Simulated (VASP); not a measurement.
Write the native input for VASP 6.6.1 that does the following.

* Task: single point
* Functional: r2SCAN
* Potentials or basis: VASP PAW PBE potentials, release 64 (Cd, C, As)
* Cutoff: 660 eV
* k mesh: 9 × 9 × 2
* Occupations: fermi-dirac, width 0.02 eV
* Spin: no spin polarisation
* Dipole correction: no
* Further INCAR settings: ALGO = Normal; EDIFF = 1e-06; NBANDS = 21

CdAs2C:

```
Cd C As
1.0
     3.03472    0.00000    0.00000
    -1.51736    2.62815    0.00000
     0.00000    0.00000    9.24790
Cd C As
1 1 2
Direct
  0.33333 0.66667 0.08367
  0.66667 0.33333 0.51752
  0.33333 0.66667 0.41769
  0.66667 0.33333 0.73112
```

These files were run (other wordings do the same):

POSCAR

```
CdAs2C
1.0
    3.0347229467      0.0000000000      0.0000000000
   -1.5173614734      2.6281471653      0.0000000000
    0.0000000000      0.0000000000      9.2479045142
Cd C As
1 1 2
Direct
    0.3333333333      0.6666666667      0.0836718612
    0.6666666667      0.3333333333      0.5175185980
    0.3333333333      0.6666666667      0.4176920638
    0.6666666667      0.3333333333      0.7311174770
```

INCAR.step1

```
PREC = Accurate
ENCUT = 660
ISMEAR = -1
SIGMA = 0.02
LREAL = False
LASPH = True
NELM = 120
NBANDS = 21
GGA = PE
ALGO = Normal
EDIFF = 1E-5
LWAVE = True
LCHARG = False
GGA_COMPAT = False
```

INCAR.step2

```
PREC = Accurate
ENCUT = 660
EDIFF = 1E-6
ISMEAR = -1
SIGMA = 0.02
LREAL = False
LASPH = True
NELM = 120
ALGO = Normal
ISIF = 2
LWAVE = False
LCHARG = False
METAGGA = R2SCAN
LMIXTAU = True
NBANDS = 21
ISTART = 1
GGA_COMPAT = False
```

KPOINTS

```
regular mesh
0
Gamma
  9 9 2
```

Potentials or basis: VASP PAW PBE potentials, release 64 (Cd, C, As).

Command:

```console
$ cat potpaw_PBE.64/Cd/POTCAR potpaw_PBE.64/C/POTCAR potpaw_PBE.64/As/POTCAR > POTCAR
$ cp INCAR.step1 INCAR
$ mpirun -np 1 vasp_std > vasp.out
$ cp INCAR.step2 INCAR
$ mpirun -np 1 vasp_std > vasp.out
```

It gave:

* Pressure: 0.3 GPa
* Largest force: 0.117 eV/Å
* Band gap on the k mesh: zero (bands 13 and 14 overlap by 2.73 eV)

Caveat: the PAW data sets were made with another functional, which shifts forces and pressure a little.

Wall time 3 min on 1 thread of Intel Xeon 8481C (shared host), peak memory 0.28 GiB.
